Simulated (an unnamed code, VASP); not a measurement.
**Two plane-wave programs on Si2Sn**

```
Si Sn
1.0
     3.80572    0.00000    0.00000
    -1.90286    3.29585    0.00000
     0.00000    0.00000    9.32206
Si Sn
4 2
Direct
  0.00000 0.00000 0.37500
  0.33333 0.66667 0.04167
  0.00000 0.00000 0.62500
  0.66667 0.33333 0.95833
  0.66667 0.33333 0.70833
  0.33333 0.66667 0.29167
```

Alike in both runs: task relaxation of cell and atoms; functional PBE; k mesh 6 × 6 × 2; occupations gaussian, width 0.1 eV; no spin polarisation.

```csv
,VASP,unnamed code
version,VASP 6.6.1,unnamed code
potentials or method,"VASP PAW PBE potentials, release 64 (Si, Sn_d), cutoff 600 eV","scalar-relativistic, plane waves, PAW"
valence electrons in the cell,44,44
```

```csv
,VASP,unnamed code,unnamed code less VASP
"gap on the k mesh at the Fermi level, each at its own relaxed structure (eV)",none,none,-
relaxed volume (Å³/atom),25.34,25.28,-0.058
relaxed length of the cell vector where the two differ most in proportion (Å),10.170,10.157,-0.0127
```

A gap of «none» marks a metal or a gap that the smearing closes.

Noted on VASP's run: the volume moved by over 15 %.

Time and hardware:

- unnamed code: 28 s of wall time on 1 thread of an Arm Neoverse V1, started by `dft run input.yaml --threads 1 --pin off --max-ram 2560MiB --backend cpu --events-out ev --progress --plain --runs-dir out`.

Each run was timed once on a host shared with other jobs, which can slow it. The unnamed code's time covers its whole relaxation, of 6 steps. The unnamed code was a development build. These times show the scale of the cost.
